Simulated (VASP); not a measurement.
# Mn3Sn (P6_3/mmc) in VASP: single point with r2SCAN

Aim: the single point of Mn3Sn with r2SCAN.

Everything below comes from runs of VASP 6.6.1. Logs are shortened: lines on timing, memory, paths and dates and some standing lists are left out, and cuts for length are marked.

**1. The cell of the first run**

It takes space group P6_3/mmc (No. 194, hexagonal). The conventional cell has a = 5.670 Å, b = 5.670 Å, c = 4.530 Å, α = 90.00°, β = 90.00°, γ = 120.00°. Mn (site symmetry mm2) has 4 Sn at 2.79 to 2.84 Å and 8 Mn at 2.80 to 2.84 Å within 3.7 Å. Within 3.7 Å of Sn (site symmetry -6m2) lie 12 Mn at 2.79 to 2.84 Å.

**2. Single point, r2SCAN**

POSCAR reads:

```
Mn3Sn
1.0
    5.6700000000      0.0000000000      0.0000000000
   -2.8350000000      4.9103640000      0.0000000000
    0.0000000000      0.0000000000      4.5300000000
Mn Sn
6 2
Direct
    0.8330000000      0.6660000000      0.2500000000
    0.1670000000      0.8330000000      0.7500000000
    0.3340000000      0.1670000000      0.2500000000
    0.1670000000      0.3340000000      0.7500000000
    0.8330000000      0.1670000000      0.2500000000
    0.6660000000      0.8330000000      0.7500000000
    0.3333333333      0.6666666667      0.2500000000
    0.6666666667      0.3333333333      0.7500000000
```

INCAR.step1 reads:

```
SYSTEM = Mn3Sn
PREC = Accurate
ENCUT = 520
ISMEAR = -1
SIGMA = 0.05
LREAL = .False.
LASPH = .True.
NELM = 80
NBANDS = 63
ISYM = 0
GGA = PE
ALGO = Normal
EDIFF = 1E-4
LWAVE = .True.
LCHARG = .False.
```

INCAR.step2 reads:

```
SYSTEM = Mn3Sn
PREC = Accurate
ENCUT = 520
EDIFF = 1E-7
ISMEAR = -1
SIGMA = 0.05
LREAL = .False.
LASPH = .True.
NELM = 80
ALGO = Normal
ISIF = 2
LWAVE = .False.
LCHARG = .False.
METAGGA = R2SCAN
LMIXTAU = .True.
NBANDS = 63
ISYM = 0
ISTART = 1
```

KPOINTS reads:

```
Automatic mesh
0
Gamma
  4 4 5
  0.5 0.5 0.5
```

Potentials or basis: VASP PAW PBE potentials, release 64 (Mn_pv, Sn_d).

Command:

```
> cat potpaw_PBE.64/Mn_pv/POTCAR potpaw_PBE.64/Sn_d/POTCAR > POTCAR
> cp INCAR.step1 INCAR
> mpirun -np 1 vasp_std > vasp.out
> cp INCAR.step2 INCAR
> mpirun -np 1 vasp_std > vasp.out
```

OUTCAR:

```text
SYSTEM = Mn3Sn
   PREC = Accurate
   ENCUT = 520
   EDIFF = 1E-7
   ISMEAR = -1
   LREAL = .False.
   LASPH = .True.
   NELM = 80
   ISIF = 2
   METAGGA = R2SCAN
   ISYM = 0
   ISTART = 1

 ion  position               nearest neighbor table
   1  0.833  0.666  0.250-   8 2.79   8 2.79   2 2.80   2 2.80   6 2.80   6 2.80   5 2.83   3 2.83
                             7 2.84   7 2.84   5 2.84   3 2.84
   2  0.167  0.833  0.750-   7 2.79   7 2.79   3 2.80   3 2.80   1 2.80   1 2.80   4 2.83   6 2.83
                             8 2.84   8 2.84   4 2.84   6 2.84
   3  0.334  0.167  0.250-   8 2.79   8 2.79   2 2.80   2 2.80   4 2.80   4 2.80   1 2.83   5 2.83
                             7 2.84   7 2.84   1 2.84   5 2.84
   4  0.167  0.334  0.750-   7 2.79   7 2.79   3 2.80   3 2.80   5 2.80   5 2.80   2 2.83   6 2.83
                             8 2.84   8 2.84   2 2.84   6 2.84
   5  0.833  0.167  0.250-   8 2.79   8 2.79   6 2.80   6 2.80   4 2.80   4 2.80   1 2.83   3 2.83
                             7 2.84   7 2.84   1 2.84   3 2.84
   6  0.666  0.833  0.750-   7 2.79   7 2.79   5 2.80   5 2.80   1 2.80   1 2.80   4 2.83   2 2.83
                             8 2.84   8 2.84   4 2.84   2 2.84
   7  0.333  0.667  0.250-   4 2.79   4 2.79   2 2.79   2 2.79   6 2.79   6 2.79   3 2.84   5 2.84
                             5 2.84   3 2.84   1 2.84   1 2.84
   8  0.667  0.333  0.750-   1 2.79   1 2.79   5 2.79   5 2.79   3 2.79   3 2.79   6 2.84   2 2.84
                             2 2.84   6 2.84   4 2.84   4 2.84

IMPORTANT INFORMATION: All symmetrisations will be switched off!
NOSYMM: (Re-)initialisation of all symmetry stuff for point group C_1.

----------------------------------------------------------------------------------------

                                     Primitive cell

  volume of cell :     126.1232

  direct lattice vectors                    reciprocal lattice vectors
     5.670000000  0.000000000  0.000000000     0.176366843  0.101825445  0.000000000
    -2.835000000  4.910364000  0.000000000     0.000000000  0.203650890  0.000000000
     0.000000000  0.000000000  4.530000000     0.000000000  0.000000000  0.220750552

  length of vectors
     5.670000000  5.669999966  4.530000000     0.203650889  0.203650890  0.220750552

  position of ions in fractional coordinates (direct lattice)
     0.833000000  0.666000000  0.250000000
     0.167000000  0.833000000  0.750000000
     0.334000000  0.167000000  0.250000000
     0.167000000  0.334000000  0.750000000
     0.833000000  0.167000000  0.250000000
     0.666000000  0.833000000  0.750000000
     0.333333333  0.666666667  0.250000000
     0.666666667  0.333333333  0.750000000

  ion indices of the primitive-cell ions
   primitive index   ion index
                 1           1
                 2           2
                 3           3
                 4           4
                 5           5
                 6           6
                 7           7
                 8           8

----------------------------------------------------------------------------------------

 KPOINTS: Automatic mesh

Automatic generation of k-mesh.
 Grid dimensions read from file:
 generate k-points for:    4    4    5

 Generating k-lattice:

  Cartesian coordinates                     Fractional coordinates (reciprocal lattice)
     0.044091711  0.025456361  0.000000000     0.250000000  0.000000000  0.000000000
     0.000000000  0.050912723  0.000000000     0.000000000  0.250000000  0.000000000
     0.000000000  0.000000000  0.044150110     0.000000000  0.000000000  0.200000000

  Length of vectors
     0.050912722  0.050912723  0.044150110

  Shift w.r.t. Gamma in fractional coordinates (k-lattice)
     0.500000000  0.500000000  0.500000000

 Subroutine IBZKPT returns following result:
 ===========================================

 Found    120 irreducible k-points:

 Following reciprocal coordinates:
            Coordinates               Weight
  0.125000  0.125000  0.100000      2.000000
 -0.125000  0.250000  0.100000      2.000000
 -0.250000  0.125000  0.100000      2.000000
 -0.125000 -0.125000  0.100000      2.000000
  0.125000 -0.250000  0.100000      2.000000
  0.250000 -0.125000  0.100000      2.000000
[... 16 lines left out ...]
  0.125000  0.250000  0.100000      2.000000
 -0.250000  0.375000  0.100000      2.000000
 [... further k-points ...]
   k-points           NKPTS =    120   k-points in BZ     NKDIM =    120   number of bands    NBANDS=     63
   number of dos      NEDOS =    301   number of ions     NIONS =      8
   total plane-waves  NPLWV =  63504
   dimension x,y,z NGX =    42 NGY =   42 NGZ =   36
   dimension x,y,z NGXF=    84 NGYF=   84 NGZF=   72
   ions per type =               6   2
   NGX,Y,Z   is equivalent  to a cutoff of  12.31, 12.31, 13.21 a.u.
   NGXF,Y,Z  is equivalent  to a cutoff of  24.63, 24.63, 26.42 a.u.
 SYSTEM =  Mn3Sn
   PREC   = accura    normal or accurate (medium, high low for compatibility)
   ISTART =      1    job   : 0-new  1-cont  2-samecut
   ICHARG =      0    charge: 1-file 2-atom 10-const
   ISPIN  =      1    spin polarized calculation?
   LNONCOLLINEAR =      F non collinear calculations
   LSORBIT =      F    spin-orbit coupling
   LASPH  =      T    aspherical Exc in radial PAW
   ENCUT  =  520.0 eV  38.22 Ry    6.18 a.u.  10.54 10.54  8.42*2*pi/ulx,y,z
   NELM   =     80;   NELMIN=  2; NELMDL=  0     # of ELM steps
   EDIFF  = 0.1E-06   stopping-criterion for ELM
   LREAL  =      F    real-space projection
   EDIFFG = 0.1E-05   stopping-criterion for IOM
   NSW    =      0    number of steps for IOM
   IBRION =     -1    ionic relax: 0-MD 1-quasi-New 2-CG
   NFREE  =      0    steps in history (QN), initial steepest desc. (CG)
   ISIF   =      2    stress and relaxation
   ISYM   =      0    0-nonsym 1-usesym 2-fastsym
   POTIM  = 0.5000    time-step for ionic-motion
   TEBEG  =    0.0;   TEEND  =   0.0 temperature during run
   PSTRESS=    0.0 pullay stress
   NELECT =     106.0000    total number of electrons
   NUPDOWN=      -1.0000    fix difference up-down
   EMIN   =  10.00;   EMAX   =-10.00  energy-range for DOS
   EFERMI =   0.00;   METHOD = LEGACY
   ISMEAR =    -1;   SIGMA  =   0.05  broadening in eV -4-tet -1-fermi 0-gaus
   EFERMI_NEDOS =   21; number of points for ismear=-14 and -15
   IALGO  =     38    algorithm
   IMIX   =      4    mixing-type and parameters
     AMIX     =   0.40;   BMIX     =  1.00
     AMIX_MAG =   1.60;   BMIX_MAG =  1.00
  volume/ion in A,a.u.               =      15.77       106.39
  Fermi-wavevector in a.u.,A,eV,Ry     =   1.544941  2.919515 32.474952  2.386842
  Thomas-Fermi vector in A             =   2.650390
   LORBIT       =      0    0 simple, 1 ext, 2 COOP (PROOUT), +10 PAW based schemes
   METAGGA = R2SCAN    functional components
   LHFCALC =     F    Hartree Fock is set to
   AEXX    =    0.0000 exact exchange contribution
   IVDW    =     0    specifies the selected vdW correction
   LEPSILON=     F    determine dielectric tensor
   LRPA    =     F    only Hartree local field effects (RPA)
 non-spin polarized calculation
  energy-cutoff  :      520.00
  volume of cell :      126.12
 maximum number of plane-waves:      3421
   NGX = 21   NGY = 21   NGZ = 17

 number of electron     106.0000138 magnetization

 Free energy of the ion-electron system (eV)
  ---------------------------------------------------
  ext. energy  EPLUGINS =         0.00000000
  ---------------------------------------------------
  free energy    TOTEN  =      -129.46943246 eV

  energy without entropy =     -129.30240835  energy(sigma->0) =     -129.38592041

 E-fermi :   8.5571     XC(G=0): -13.3272

 val. band max:        8.5438976378   @ k =  -0.1250   0.1250   0.3000
 cond. band min:       8.5578249445   @ k =   0.1250  -0.3750   0.5000
 fundamental gap:      0.0139273066
 Fermi energy:         8.5570572612

 k-point     1 :       0.1250    0.1250    0.1000
  band No.  band energies     occupation
      1     -41.2392      2.00000
      2     -41.2160      2.00000
      3     -41.1994      2.00000
      4     -41.1959      2.00000
      5     -41.1826      2.00000
      6     -41.1697      2.00000
[... 55 lines left out ...]
     62       9.3478      0.00000
     63       9.8788      0.00000

 k-point     2 :      -0.1250    0.2500    0.1000
  band No.  band energies     occupation
      1     -41.2392      2.00000
      2     -41.2161      2.00000
      3     -41.1994      2.00000
      4     -41.1959      2.00000
      5     -41.1827      2.00000
      6     -41.1697      2.00000
[... 55 lines left out ...]
     62       9.3478      0.00000
     63       9.8788      0.00000

 k-point     3 :      -0.2500    0.1250    0.1000
  band No.  band energies     occupation
      1     -41.2392      2.00000
      2     -41.2161      2.00000
      3     -41.1994      2.00000
      4     -41.1959      2.00000
      5     -41.1827      2.00000
      6     -41.1697      2.00000
[... 1375 lines left out ...]
     62       9.7060      0.00000
     63       9.9994      0.00000

 k-point    24 :      -0.2500    0.3750    0.1000
  band No.  band energies     occupation
      1     -41.2360      2.00000
      2     -41.2048      2.00000
      3     -41.1990      2.00000
      4     -41.1936      2.00000
      5     -41.1767      2.00000
      6     -41.1665      2.00000
[... 55 lines left out ...]
     62       9.7060      0.00000
     63       9.9992      0.00000

 [... further k-points ...]

------------------------ aborting loop because EDIFF is reached ----------------------------------------

  FORCE on cell =-STRESS in cart. coord.  units (eV):
  Direction    XX          YY          ZZ          XY          YZ          ZX
  --------------------------------------------------------------------------------------
  -------------------------------------------------------------------------------------
  Total      -22.9690666    -22.9669275    -20.9913204      0.0019306     -0.0000001     -0.0000003
  in kB     -291.7823259   -291.7551524   -266.6584756      0.0245251     -0.0000012     -0.0000034
  external PRESSURE =    -283.3986513 kB  Pullay stress =       0.0000000 kB

 VOLUME and BASIS-vectors are now :
 -----------------------------------------------------------------------------
  energy-cutoff  :      520.00
  volume of cell :      126.12
      direct lattice vectors                 reciprocal lattice vectors
     5.670000000  0.000000000  0.000000000     0.176366843  0.101825445  0.000000000
    -2.835000000  4.910364000  0.000000000     0.000000000  0.203650890  0.000000000
     0.000000000  0.000000000  4.530000000     0.000000000  0.000000000  0.220750552

 POSITION                                       TOTAL-FORCE (eV/Angst)
 -----------------------------------------------------------------------------------
      2.83500      3.27030      1.13250        -0.000049      0.562152     -0.000002
     -1.41466      4.09033      3.39750        -0.486759      0.281025     -0.000000
      1.42034      0.82003      1.13250        -0.486873     -0.281041      0.000002
      0.00000      1.64006      3.39750         0.000050     -0.562185      0.000002
      4.24966      0.82003      1.13250         0.486741     -0.281017     -0.000000
      1.41466      4.09033      3.39750         0.486878      0.281025     -0.000002
     -0.00000      3.27358      1.13250        -0.000035      0.000046     -0.000000
      2.83500      1.63679      3.39750         0.000048     -0.000005     -0.000000
 -----------------------------------------------------------------------------------
    total drift:                                0.000010      0.000004     -0.000000

  FREE ENERGIE OF THE ION-ELECTRON SYSTEM (eV)
  ---------------------------------------------------
  free  energy   TOTEN  =      -129.4694324624 eV

  energy  without entropy=     -129.3024083504  energy(sigma->0) =     -129.38592041
```

It took 76 min on 1 thread of AMD EPYC 9R45 (Zen 5), shared host; peak memory 0.74 GiB.

Results:

```yaml
Free_energy: -129.4694 eV
Pressure: -28.3 GPa
Largest_force: 0.562 eV/Å
Band_gap_on_the_k_mesh: zero (bands 53 and 54 overlap by 0.26 eV)
```

Forces in eV/Å, atoms in the order of the input:
```
Mn   0.000  0.562  0.000
Mn  -0.487  0.281  0.000
Mn  -0.487 -0.281  0.000
Mn   0.000 -0.562  0.000
Mn   0.487 -0.281  0.000
Mn   0.487  0.281  0.000
Sn   0.000  0.000  0.000
Sn   0.000  0.000  0.000
```

Stress tensor (GPa, compression positive):
```
-29.18   0.00   0.00
  0.00 -29.18   0.00
  0.00   0.00 -26.67
```

Caveat: the cell stands under tension; the PAW data sets were made with another functional, which shifts forces and pressure a little; spin-orbit coupling is left out, which moves the levels of the heavy elements; the run has no spin polarisation.
